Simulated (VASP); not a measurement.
# SiBF (P4/mmm) in VASP: single point with PBE

Aim: the single point of SiBF with PBE.

Everything below comes from runs of VASP 6.6.1. Logs are shortened: lines on timing, memory, paths and dates and some standing lists are left out, and cuts for length are marked.

## 1. The cell of the first run

Symmetry: P4/mmm, No. 123, tetragonal system. The conventional cell has a = 3.021 Å, b = 3.021 Å, c = 4.046 Å, α = 90.00°, β = 90.00°, γ = 90.00°. Si (site symmetry 4/mmm) has 4 B at 2.14 Å within 2.8 Å. Within 2.7 Å of B (site symmetry 4/mmm) lie 2 F at 2.02 Å and 4 Si at 2.14 Å. Within 2.7 Å of F (site symmetry 4/mmm) lie 2 B at 2.02 Å.

The cell was generated, and may not be a known phase.

## 2. Single point, PBE, collinear spin

Contents of INCAR:

```
PREC     = Accurate       # precision mode
ENCUT    = 600            # plane-wave cutoff, eV
EDIFF    = 1E-6           # SCF threshold, eV
ISMEAR   = 0              # smearing method
SIGMA    = 0.1            # smearing width, eV
LREAL    = False          # projectors in reciprocal space
LASPH    = True           # aspherical terms in the spheres
NELM     = 200            # most SCF steps
ALGO     = Normal         # electronic algorithm
ISIF     = 2              # what is computed and relaxed
LWAVE    = False          # write WAVECAR
LCHARG   = False          # write CHGCAR
ISPIN    = 2              # spin polarisation
MAGMOM   = 0 0 1          # initial moments
LORBIT   = 11             # projections on sites
GGA      = PE             # functional
NBANDS   = 18             # bands
GGA_COMPAT= False
```

Contents of KPOINTS:

```
regular mesh
0
Gamma
  6 6 4
```

Contents of POSCAR:

```
SiBF
1.0
    3.0212540629      0.0000000000      0.0000000000
    0.0000000000      3.0212540629      0.0000000000
    0.0000000000      0.0000000000      4.0457275965
Si B F
1 1 1
Direct
    0.5000000000      0.5000000000      0.5000000000
    0.0000000000      0.0000000000      0.5000000000
    0.0000000000      0.0000000000      0.0000000000
```

Potentials or basis: VASP PAW PBE potentials, release 64 (Si, B, F).

Run with:

```bash
$ cat potpaw_PBE.64/Si/POTCAR potpaw_PBE.64/B/POTCAR potpaw_PBE.64/F/POTCAR > POTCAR
$ mpirun -np 1 vasp_std > vasp.out
```

OUTCAR:

```text
PREC = Accurate
   ENCUT = 600
   EDIFF = 1E-6
   ISMEAR = 0
   LREAL = False
   LASPH = True
   NELM = 200
   ISIF = 2
   ISPIN = 2
   LORBIT = 11
   GGA = PE

 ion  position               nearest neighbor table
   1  0.500  0.500  0.500-   2 2.14   2 2.14   2 2.14   2 2.14
   2  0.000  0.000  0.500-   3 2.02   3 2.02   1 2.14   1 2.14   1 2.14   1 2.14
   3  0.000  0.000  0.000-   2 2.02   2 2.02

  LATTYP: Found a simple tetragonal cell.
 ALAT       =     3.0212540629
 C/A-ratio  =     1.3390888394

  Lattice vectors:

 A1 = (   3.0212540629,   0.0000000000,   0.0000000000)
 A2 = (   0.0000000000,   3.0212540629,   0.0000000000)
 A3 = (   0.0000000000,   0.0000000000,   4.0457275965)

Analysis of symmetry for initial positions (statically):
=====================================================================
 Subroutine PRICEL returns:
 Original cell was already a primitive cell.

 Routine SETGRP: Setting up the symmetry group for a
 simple tetragonal supercell.

 Subroutine GETGRP returns: Found 16 space group operations
 (whereof 16 operations were pure point group operations)
 out of a pool of 16 trial point group operations.

The static configuration has the point symmetry D_4h.

Analysis of symmetry for dynamics (positions and initial velocities):
=====================================================================
 Subroutine PRICEL returns:
 Original cell was already a primitive cell.

 Routine SETGRP: Setting up the symmetry group for a
 simple tetragonal supercell.

 Subroutine GETGRP returns: Found 16 space group operations
 (whereof 16 operations were pure point group operations)
 out of a pool of 16 trial point group operations.

The dynamic configuration has the point symmetry D_4h.

Analysis of structural, dynamic, and magnetic symmetry:
=====================================================================
 Subroutine PRICEL returns:
 Original cell was already a primitive cell.

 Routine SETGRP: Setting up the symmetry group for a
 simple tetragonal supercell.

 Subroutine GETGRP returns: Found 16 space group operations
 (whereof 16 operations were pure point group operations)
 out of a pool of 16 trial point group operations.

The overall configuration has the point symmetry D_4h.

 Subroutine INISYM returns: Found 16 space group operations
 (whereof 16 operations are pure point group operations),
 and found     1 'primitive' translations

----------------------------------------------------------------------------------------

                                     Primitive cell

  volume of cell :      36.9293

  direct lattice vectors                    reciprocal lattice vectors
     3.021254063  0.000000000  0.000000000     0.330988384  0.000000000  0.000000000
     0.000000000  3.021254063  0.000000000     0.000000000  0.330988384  0.000000000
     0.000000000  0.000000000  4.045727596     0.000000000  0.000000000  0.247174328

  length of vectors
     3.021254063  3.021254063  4.045727596     0.330988384  0.330988384  0.247174328

  position of ions in fractional coordinates (direct lattice)
     0.500000000  0.500000000  0.500000000
     0.000000000  0.000000000  0.500000000
     0.000000000  0.000000000  0.000000000

  ion indices of the primitive-cell ions
   primitive index   ion index
                 1           1
                 2           2
                 3           3

----------------------------------------------------------------------------------------

 KPOINTS: regular mesh

Automatic generation of k-mesh.
 Grid dimensions read from file:
 generate k-points for:    6    6    4

 Generating k-lattice:

  Cartesian coordinates                     Fractional coordinates (reciprocal lattice)
     0.055164731  0.000000000  0.000000000     0.166666667  0.000000000  0.000000000
     0.000000000  0.055164731  0.000000000     0.000000000  0.166666667  0.000000000
     0.000000000  0.000000000  0.061793582     0.000000000  0.000000000  0.250000000

  Length of vectors
     0.055164731  0.055164731  0.061793582

  Shift w.r.t. Gamma in fractional coordinates (k-lattice)
     0.000000000  0.000000000  0.000000000

 Subroutine IBZKPT returns following result:
 ===========================================

 Found     30 irreducible k-points:

 Following reciprocal coordinates:
            Coordinates               Weight
  0.000000  0.000000  0.000000      1.000000
  0.166667  0.000000  0.000000      4.000000
  0.333333  0.000000  0.000000      4.000000
  0.500000  0.000000  0.000000      2.000000
  0.166667  0.166667  0.000000      4.000000
  0.333333  0.166667  0.000000      8.000000
[... 16 lines left out ...]
  0.333333  0.000000  0.500000      4.000000
  0.500000  0.000000  0.500000      2.000000
 [... further k-points ...]
   k-points           NKPTS =     30   k-points in BZ     NKDIM =     30   number of bands    NBANDS=     18
   number of dos      NEDOS =    301   number of ions     NIONS =      3
   total plane-waves  NPLWV =  18432
   dimension x,y,z NGX =    24 NGY =   24 NGZ =   32
   dimension x,y,z NGXF=    48 NGYF=   48 NGZF=   64
   ions per type =               1   1   1
   NGX,Y,Z   is equivalent  to a cutoff of  13.21, 13.21, 13.15 a.u.
   NGXF,Y,Z  is equivalent  to a cutoff of  26.41, 26.41, 26.30 a.u.
 SYSTEM =  unknown system
   PREC   = accura    normal or accurate (medium, high low for compatibility)
   ISTART =      0    job   : 0-new  1-cont  2-samecut
   ICHARG =      2    charge: 1-file 2-atom 10-const
   ISPIN  =      2    spin polarized calculation?
   LNONCOLLINEAR =      F non collinear calculations
   LSORBIT =      F    spin-orbit coupling
   LASPH  =      T    aspherical Exc in radial PAW
   ENCUT  =  600.0 eV  44.10 Ry    6.64 a.u.   6.03  6.03  8.08*2*pi/ulx,y,z
   NELM   =    200;   NELMIN=  2; NELMDL= -5     # of ELM steps
   EDIFF  = 0.1E-05   stopping-criterion for ELM
   LREAL  =      F    real-space projection
   EDIFFG = 0.1E-04   stopping-criterion for IOM
   NSW    =      0    number of steps for IOM
   IBRION =     -1    ionic relax: 0-MD 1-quasi-New 2-CG
   NFREE  =      0    steps in history (QN), initial steepest desc. (CG)
   ISIF   =      2    stress and relaxation
   ISYM   =      2    0-nonsym 1-usesym 2-fastsym
   POTIM  = 0.5000    time-step for ionic-motion
   TEBEG  =    0.0;   TEEND  =   0.0 temperature during run
   PSTRESS=    0.0 pullay stress
   NELECT =      14.0000    total number of electrons
   NUPDOWN=      -1.0000    fix difference up-down
   EMIN   =  10.00;   EMAX   =-10.00  energy-range for DOS
   EFERMI =   0.00;   METHOD = LEGACY
   ISMEAR =     0;   SIGMA  =   0.10  broadening in eV -4-tet -1-fermi 0-gaus
   EFERMI_NEDOS =   21; number of points for ismear=-14 and -15
   IALGO  =     38    algorithm
   IMIX   =      4    mixing-type and parameters
     AMIX     =   0.40;   BMIX     =  1.00
     AMIX_MAG =   1.60;   BMIX_MAG =  1.00
  volume/ion in A,a.u.               =      12.31        83.07
  Fermi-wavevector in a.u.,A,eV,Ry     =   1.184842  2.239027 19.100549  1.403851
  Thomas-Fermi vector in A             =   2.321048
   LORBIT       =     11    0 simple, 1 ext, 2 COOP (PROOUT), +10 PAW based schemes
   GGA     = PE    functional components
   LHFCALC =     F    Hartree Fock is set to
   AEXX    =    0.0000 exact exchange contribution
   IVDW    =     0    specifies the selected vdW correction
   LEPSILON=     F    determine dielectric tensor
   LRPA    =     F    only Hartree local field effects (RPA)
 spin polarized calculation
 Gauss-broadening in eV      SIGMA  =   0.10
  energy-cutoff  :      600.00
  volume of cell :       36.93
 maximum number of plane-waves:      1256
   NGX = 13   NGY = 13   NGZ = 17

 number of electron      14.0000012 magnetization       0.0000789

 number of electron      14.0000012 magnetization      -0.0000163

 Free energy of the ion-electron system (eV)
  ---------------------------------------------------
  ext. energy  EPLUGINS =         0.00000000
  ---------------------------------------------------
  free energy    TOTEN  =       -13.60422076 eV

  energy without entropy =      -13.59565534  energy(sigma->0) =      -13.59993805

 E-fermi :   4.8627     XC(G=0): -10.1441

 val. band max:        4.8492666864   @ k =   0.1667   0.0000   0.2500
 cond. band min:       4.8653016117   @ k =   0.3333   0.1667   0.5000
 fundamental gap:      0.0160349253
 Fermi energy:         4.8626741453

 spin component 1

 k-point     1 :       0.0000    0.0000    0.0000
  band No.  band energies     occupation
      1     -18.4796      1.00000
      2      -6.8914      1.00000
      3      -2.2974      1.00000
      4       0.6626      1.00000
      5       0.6626      1.00000
      6       4.7900      0.84788
[... 10 lines left out ...]
     17      19.8678      0.00000
     18      23.1655      0.00000

 k-point     2 :       0.1667    0.0000    0.0000
  band No.  band energies     occupation
      1     -18.4380      1.00000
      2      -6.5606      1.00000
      3      -2.1386      1.00000
      4       0.0651      1.00000
      5       0.7324      1.00000
      6       2.9896      1.00000
[... 10 lines left out ...]
     17      22.2622      0.00000
     18      23.6827      0.00000
[... 442 lines left out ...]
 k-point    24 :       0.5000    0.0000    0.5000
  band No.  band energies     occupation
      1     -18.2884      1.00000
      2      -4.6332      1.00000
      3      -3.9373      1.00000
      4      -0.8625      1.00000
      5       1.0863      1.00000
      6       1.8150      1.00000
[... 10 lines left out ...]
     17      22.6362      0.00000
     18      22.9190      0.00000

 [... further k-points ...]

 spin component 2

 k-point     1 :       0.0000    0.0000    0.0000
  band No.  band energies     occupation
      1     -18.4797      1.00000
      2      -6.8913      1.00000
      3      -2.2975      1.00000
      4       0.6625      1.00000
      5       0.6625      1.00000
      6       4.7901      0.84776
[... 10 lines left out ...]
     17      19.8679      0.00000
     18      23.1654      0.00000

 k-point     2 :       0.1667    0.0000    0.0000
  band No.  band energies     occupation
      1     -18.4381      1.00000
      2      -6.5606      1.00000
      3      -2.1387      1.00000
      4       0.0651      1.00000
      5       0.7323      1.00000
      6       2.9896      1.00000
[... 10 lines left out ...]
     17      22.2622      0.00000
     18      23.6827      0.00000
[... 442 lines left out ...]
 k-point    24 :       0.5000    0.0000    0.5000
  band No.  band energies     occupation
      1     -18.2885      1.00000
      2      -4.6332      1.00000
      3      -3.9372      1.00000
      4      -0.8626      1.00000
      5       1.0862      1.00000
      6       1.8149      1.00000
[... 10 lines left out ...]
     17      22.6363      0.00000
     18      22.9190      0.00000

 [... further k-points ...]

------------------------ aborting loop because EDIFF is reached ----------------------------------------

  FORCE on cell =-STRESS in cart. coord.  units (eV):
  Direction    XX          YY          ZZ          XY          YZ          ZX
  --------------------------------------------------------------------------------------
  -------------------------------------------------------------------------------------
  Total       -0.0072987     -0.0072987     -0.0551040      0.0000000      0.0000000      0.0000000
  in kB       -0.3166535     -0.3166535     -2.3906871      0.0000000      0.0000000      0.0000000
  external PRESSURE =      -1.0079980 kB  Pullay stress =       0.0000000 kB

 VOLUME and BASIS-vectors are now :
 -----------------------------------------------------------------------------
  energy-cutoff  :      600.00
  volume of cell :       36.93
      direct lattice vectors                 reciprocal lattice vectors
     3.021254063  0.000000000  0.000000000     0.330988384  0.000000000  0.000000000
     0.000000000  3.021254063  0.000000000     0.000000000  0.330988384  0.000000000
     0.000000000  0.000000000  4.045727596     0.000000000  0.000000000  0.247174328

 POSITION                                       TOTAL-FORCE (eV/Angst)
 -----------------------------------------------------------------------------------
      1.51063      1.51063      2.02286         0.000000      0.000000      0.000000
      0.00000      0.00000      2.02286         0.000000      0.000000      0.000000
      0.00000      0.00000      0.00000         0.000000      0.000000      0.000000
 -----------------------------------------------------------------------------------
    total drift:                               -0.000000      0.000000      0.000000

  FREE ENERGIE OF THE ION-ELECTRON SYSTEM (eV)
  ---------------------------------------------------
  free  energy   TOTEN  =       -13.6042207565 eV

  energy  without entropy=      -13.5956553415  energy(sigma->0) =      -13.59993805

 total charge

# of ion       s       p       d       tot
------------------------------------------
    1        0.833   0.735   0.000   1.568
    2        0.756   0.934   0.000   1.690
    3        1.754   4.249   0.000   6.002
--------------------------------------------------
tot          3.343   5.917   0.000   9.260

 magnetization (x)

# of ion       s       p       d       tot
------------------------------------------
    1       -0.000   0.000   0.000   0.000
    2        0.000   0.000   0.000   0.000
    3        0.000  -0.000   0.000  -0.000
--------------------------------------------------
tot          0.000   0.000   0.000   0.000
```

Run time: 44 s. Hardware: 1 thread of Intel Xeon 8481C, shared host; peak memory 0.18 GiB.

Results:

```yaml
Free_energy: -13.6042 eV
Pressure: -0.1 GPa
Band_gap_on_the_k_mesh: zero (filled and empty bands overlap)
Net_moment: 0.00 μB per cell
Valence_electrons_inside_the_program's_atomic_spheres: Si 1.57; B 1.69; F 6.00
```

Levels at points of the mesh, in eV from the Fermi level:
Spin up:
```tsv
k point	band 5	band 6	band 7	band 8	band 9	band 10
(0.00, 0.00, 0.00)	-4.20	-0.07	-0.07	1.01	2.78	5.22
(0.50, 0.00, 0.00)	-4.14	-3.92	1.28	1.89	4.75	4.89
(0.50, 0.50, 0.00)	-4.66	-4.22	-3.34	-3.34	3.44	6.51
(0.00, 0.00, 0.50)	-3.92	-2.67	-0.61	-0.61	4.90	5.54
(0.50, 0.00, 0.50)	-3.78	-3.05	1.50	1.52	1.54	5.08
(0.50, 0.50, 0.50)	-4.98	-4.98	-4.23	-0.97	1.43	3.65
```
Spin down:
```csv
k point,band 5,band 6,band 7,band 8,band 9,band 10
"(0.00, 0.00, 0.00)",-4.20,-0.07,-0.07,1.01,2.78,5.22
"(0.50, 0.00, 0.00)",-4.14,-3.92,1.28,1.89,4.75,4.89
"(0.50, 0.50, 0.00)",-4.66,-4.22,-3.34,-3.34,3.44,6.51
"(0.00, 0.00, 0.50)",-3.92,-2.67,-0.61,-0.61,4.90,5.54
"(0.50, 0.00, 0.50)",-3.78,-3.05,1.50,1.52,1.54,5.08
"(0.50, 0.50, 0.50)",-4.98,-4.98,-4.23,-0.97,1.43,3.65
```

Caveat: the k points lie up to 0.39 Å⁻¹ apart, too coarse for converged energies and pressures of a metal.
